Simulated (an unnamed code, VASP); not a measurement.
**One calculation of SnPb2S3, two programs**

```
Sn Pb S
1.0
     4.23630   -0.00420    0.00547
     0.00765    7.23088    7.26815
     0.02006   -5.22129    5.26224
Sn Pb S
2 4 6
Direct
  0.02808 0.32560 0.07214
  0.02982 0.99550 0.40159
  0.50963 0.66482 0.25522
  0.51217 0.00118 0.91852
  0.51181 0.33305 0.58593
  0.00940 0.66324 0.74401
  0.47192 0.83475 0.56442
  0.47100 0.16339 0.23348
  0.47279 0.49345 0.90585
  0.99597 0.17618 0.77515
  0.99284 0.50598 0.43576
  0.99456 0.84286 0.10792
```

Change from the starting cell: cell x1, atoms moved at random (sigma 0.05 Å) and cell strained at random (1.5 %), then relaxed without symmetry.

Alike in both runs: functional PBE; k mesh 4 × 2 × 2; occupations gaussian, width 0.1 eV; no spin polarisation.

The unnamed code relaxed the structure, and its values are those at the end. VASP's run is a single point on that final structure, the one shown.

```csv
,VASP,unnamed code
version,VASP 6.6.1,unnamed code
potentials or method,"VASP PAW PBE potentials, release 64 (Sn_d, Pb_d, S), cutoff 500 eV","scalar-relativistic, plane waves, PAW"
valence electrons in the cell,120,120
```

|  | VASP | unnamed code | unnamed code less VASP |
| --- | --- | --- | --- |
| gap on the k mesh at the Fermi level (eV) | 0.59 | 0.60 | +0.001 |
| least direct gap on the mesh (eV) | 0.60 | 0.61 | +0.003 |
| pressure (GPa) | 0.0 | 0.0 | +0.06 |
| rms of the force components (eV/Å) | 0.006 | 0.006 | -0.0002 |

The k mesh is coarse, so the values compare programs but aren't converged. Neither program's run includes spin-orbit coupling.

How long it took:

- unnamed code: 241 s of wall time on 4 threads of an Intel Xeon at 2.5 GHz (Skylake/Cascade Lake), started by `dft run input.yaml --threads 4 --pin off --max-ram 8192MiB --backend cpu --events-out ev --progress --plain --runs-dir out`.

Each time is that of a single run on a shared host, so it is rough. The unnamed code's time covers its whole relaxation, of 18 steps. The unnamed code was a development build. These times show the scale of the cost.
